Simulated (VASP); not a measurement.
Here is a VASP 6.6.1 calculation.

Contents of INCAR:

```
SYSTEM = KI
ALGO     = Normal         ! electronic algorithm
EDIFF    = 1E-6           ! SCF threshold, eV
ENCUT    = 520            ! plane-wave cutoff, eV
GGA      = PE             ! functional
ISIF     = 2              ! what is computed and relaxed
ISMEAR   = 0              ! smearing method
LASPH    = .TRUE.         ! aspherical terms in the spheres
LCHARG   = .FALSE.        ! write CHGCAR
LREAL    = .FALSE.        ! projectors in reciprocal space
LWAVE    = .FALSE.        ! write WAVECAR
NBANDS   = 15             ! bands
NELM     = 100            ! most SCF steps
PREC     = Accurate       ! precision mode
SIGMA    = 0.1            ! smearing width, eV
```

File KPOINTS:

```
k-points
0
G
  10 10 10
  0 0 0
```

The input POSCAR:

```
KI
1.0
    4.2911966600      0.0000000000      0.0000000000
    0.0000000000      4.2911966600      0.0000000000
    0.0000000000      0.0000000000      4.2911966600
I K
1 1
Direct
    0.5074420000      0.4867770000      0.4926840000
    0.0017920000      0.0069230000      0.0096000000
```

Potentials or basis: VASP PAW PBE potentials, release 64 (I, K_sv).

Run with:

```sh
$ cat potpaw_PBE.64/I/POTCAR potpaw_PBE.64/K_sv/POTCAR > POTCAR
$ mpirun -np 1 vasp_std > vasp.out
```

Estimate the band gap on the k mesh.

3.34 eV (least direct gap 3.69 eV).

Predict the largest force.

0.068 eV/Å.

Forces on the atoms (eV/Å):
```
I   -0.015  0.051  0.043
K    0.015 -0.051 -0.043
```

Caveat: spin-orbit coupling is left out, which moves the levels of the heavy elements. A k mesh can miss the band edges.

Time and hardware: the PBE single point behind this (2 atoms in its input) took 4.3 min on one MPI rank of Intel Xeon Platinum 8259CL (Skylake/Cascade Lake). The host was shared with other jobs, which can slow a run.
